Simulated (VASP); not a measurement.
Here is a VASP 6.6.1 calculation.

File POSCAR:

```
GaN
1.0
    3.1548547230      0.0000000000      0.0000000000
    1.5774273615      2.7321843354      0.0000000000
    1.5774273615      0.9107281118      2.5759280947
Ga N
1 1
Direct
    0.0000000000      0.0000000000      0.0000000000
    0.7500000000      0.7500000000      0.7500000000
```

File INCAR.step1:

```
  ALGO = Normal
  EDIFF = 1E-5
  ENCUT = 660
  GGA = PE
  GGA_COMPAT = F
  ISMEAR = 0
  LASPH = T
  LCHARG = F
  LREAL = F
  LWAVE = T
  NBANDS = 16
  NELM = 120
  PREC = Accurate
  SIGMA = 0.01
```

File INCAR.step2:

```
  ALGO = Normal
  EDIFF = 1E-6
  ENCUT = 660
  GGA_COMPAT = F
  ISIF = 2
  ISMEAR = 0
  ISTART = 1
  LASPH = T
  LCHARG = F
  LMIXTAU = T
  LREAL = F
  LWAVE = F
  METAGGA = R2SCAN
  NBANDS = 16
  NELM = 120
  PREC = Accurate
  SIGMA = 0.01
```

KPOINTS

```
k-points
0
Gamma
  7 7 7
```

Potentials or basis: VASP PAW PBE potentials, release 64 (Ga_d, N).

Run with:

```sh
$ cat potpaw_PBE.64/Ga_d/POTCAR potpaw_PBE.64/N/POTCAR > POTCAR
$ cp INCAR.step1 INCAR
$ mpirun -np 1 vasp_std > vasp.out
$ cp INCAR.step2 INCAR
$ mpirun -np 1 vasp_std > vasp.out
```

Problem. What does it give for the band gap on the k mesh?

Solution. 2.32 eV.

Problem. What does it give for the pressure?

Solution. 6.4 GPa.

Caveat: the cell stands under pressure; the PAW data sets were made with another functional, which shifts forces and pressure a little.

Time and hardware: the r2SCAN single point behind this (2 atoms in its input) took 46 s of wall time on one MPI rank of Intel Xeon 8481C. The host was shared with other jobs, which can slow a run.
